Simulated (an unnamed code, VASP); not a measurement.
**Two plane-wave programs on CoSn**

```xyz
6
Lattice="5.5103 0.0000 0.0000 -2.7551 4.7720 0.0000 0.0000 0.0000 3.7404" Properties=species:S:1:pos:R:3 pbc="T T T"
Co   -1.3776    2.3860    0.0000
Co    1.3776    2.3860    0.0000
Co    2.7551    0.0000    0.0000
Sn    2.7551    1.5907    1.8702
Sn    0.0000    3.1814    1.8702
Sn    0.0000    0.0000    0.0000
```

Alike in both runs: task single point; functional PBEsol; k mesh 12 × 12 × 12; occupations gaussian, width 0.15 eV; no spin polarisation.

|  | VASP | unnamed code |
| --- | --- | --- |
| version | VASP 6.6.1 | unnamed code |
| potentials or method | VASP PAW PBE potentials, release 64 (Co, Sn_d) | scalar-relativistic, plane waves, PAW |
| plane-wave cutoff (eV) | 520 | 420 |
| valence electrons in the cell | 69 | 93 |

The unnamed code gave:

```
gap on the k mesh at the Fermi level (eV)                     : none
pressure (GPa)                                                : 3.7
traceless stress, the component that is largest in VASP (GPa) : 19.40
```

What did VASP give for the same quantities?

gap on the k mesh at the Fermi level (eV): none; pressure (GPa): 3.7; traceless stress, the component that is largest in VASP (GPa): 19.26.

VASP's potentials were made for PBE, not for PBEsol. A gap of «none» marks a metal or a gap that the smearing closes. The functional is the same, so the differences come from potentials, cutoffs and numerics. VASP's potentials hold 69 valence electrons a cell and the unnamed code's 93, so a difference there can come from the potentials and not from the codes.

Cost of the runs:

- unnamed code: 25 s of wall time on 1 thread of an Intel Xeon 6975P-C (Granite Rapids), started by `dft run input.yaml --threads 1 --pin off --max-ram 2560MiB --backend cpu --events-out ev --progress --plain --runs-dir out`.

Each time is that of a single run on a shared host, so it is rough. A time includes anything else that the run computed. The unnamed code was a development build.
